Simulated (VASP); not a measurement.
Set up this calculation in VASP 6.6.1, as the native input.

```yaml
Task: single point
Functional: r2SCAN
Dispersion: rVV10
Potentials_or_basis: VASP PAW PBE potentials, release 64 (S, Mo_sv)
Cutoff: 440 eV
k_mesh: 12 × 12 × 1
Occupations: gaussian, width 0.04 eV
Spin: no spin polarisation
Dipole_correction: yes
Further_INCAR_settings: ALGO = Normal; EDIFF = 1e-06; NBANDS = 20
```

The system is MoS2 (r_r2.a), a slab with vacuum.

```xyz
3
Lattice="3.1712 0.0000 0.0000 -1.5856 2.7464 0.0000 0.0000 0.0000 24.4600" Properties=species:S:1:pos:R:3 pbc="T T T"
S     1.5856    0.9155    7.2493
S     1.5856    0.9155   10.3617
Mo    0.0000    1.8309    8.8054
```

One way to write it, as run:

POSCAR

```
MoS2
1.0
    3.1712163659      0.0000000000      0.0000000000
   -1.5856081829      2.7463539337      0.0000000000
    0.0000000000      0.0000000000     24.4600000000
S Mo
2 1
Direct
    0.6666666667      0.3333333333      0.2963741544
    0.6666666667      0.3333333333      0.4236195371
    0.3333333333      0.6666666667      0.3599921812
```

INCAR.step1

```
ALGO = Normal
DIPOL = 0.5 0.5 0.360
EDIFF = 1E-5
ENCUT = 440
GGA = PE
GGA_COMPAT = False
IDIPOL = 3
ISMEAR = 0
LASPH = True
LCHARG = False
LDIPOL = True
LREAL = False
LWAVE = True
NBANDS = 20
NELM = 120
NELMDL = -8
PREC = Accurate
SIGMA = 0.04
```

INCAR.step2

```
ALGO = Normal
BPARAM = 11.95
CPARAM = 0.0093
DIPOL = 0.5 0.5 0.360
EDIFF = 1E-6
ENCUT = 440
GGA_COMPAT = False
IDIPOL = 3
ISIF = 2
ISMEAR = 0
ISTART = 1
IVDW_NL = 2
LASPH = True
LCHARG = False
LDIPOL = True
LMIXTAU = True
LREAL = False
LUSE_VDW = True
LWAVE = False
METAGGA = R2SCAN
NBANDS = 20
NELM = 120
PREC = Accurate
SIGMA = 0.04
```

KPOINTS

```
k-points
0
Gamma
  12 12 1
```

Potentials or basis: VASP PAW PBE potentials, release 64 (S, Mo_sv).

The run is started by

```bash
$ cat potpaw_PBE.64/S/POTCAR potpaw_PBE.64/Mo_sv/POTCAR > POTCAR
$ cp INCAR.step1 INCAR
$ mpirun -np 1 vasp_std > vasp.out
$ cp INCAR.step2 INCAR
$ mpirun -np 1 vasp_std > vasp.out
```

It gave:

```json
{
 "Largest force": "0.011 eV/Å",
 "Band gap on the k mesh": "1.79 eV, indirect (least direct gap 1.82 eV)"
}
```

Caveat: the PAW data sets were made with another functional, which shifts forces and pressure a little.

It took 8.5 min on 1 thread of AMD EPYC 7R13, on a shared host, peak memory 0.7 GiB.
